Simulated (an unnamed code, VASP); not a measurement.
**Two plane-wave programs on GaP**

```
CELL_PARAMETERS angstrom
0.00000 2.87696 2.44541
2.87696 0.00000 2.44541
2.87696 2.87696 0.00000
ATOMIC_POSITIONS crystal
Ga 0.00000 0.00000 0.00000
P 0.75000 0.75000 0.75000
```

Alike in both runs: task single point; functional r2SCAN; k mesh 10 × 10 × 10; occupations gaussian, width 0.05 eV; no spin polarisation.

|  | VASP | unnamed code |
| --- | --- | --- |
| version | VASP 6.6.1 | unnamed code |
| potentials or method | VASP PAW PBE potentials, release 64 (Ga_d, P) | scalar-relativistic, plane waves, PAW |
| plane-wave cutoff (eV) | 520 | 500 |
| valence electrons in the cell | 18 | 18 |

|  | VASP | unnamed code | unnamed code less VASP |
| --- | --- | --- | --- |
| gap on the k mesh at the Fermi level (eV) | 0.37 | 0.37 | -0.005 |
| least direct gap on the mesh (eV) | 1.69 | 1.71 | +0.022 |
| pressure (GPa) | -0.6 | -0.6 | +0.06 |
| traceless stress, the component that is largest in VASP (GPa) | 6.50 | 6.48 | -0.022 |

VASP's potentials were made for PBE, not for r2SCAN. The functional is the same, so the differences come from potentials, cutoffs and numerics.
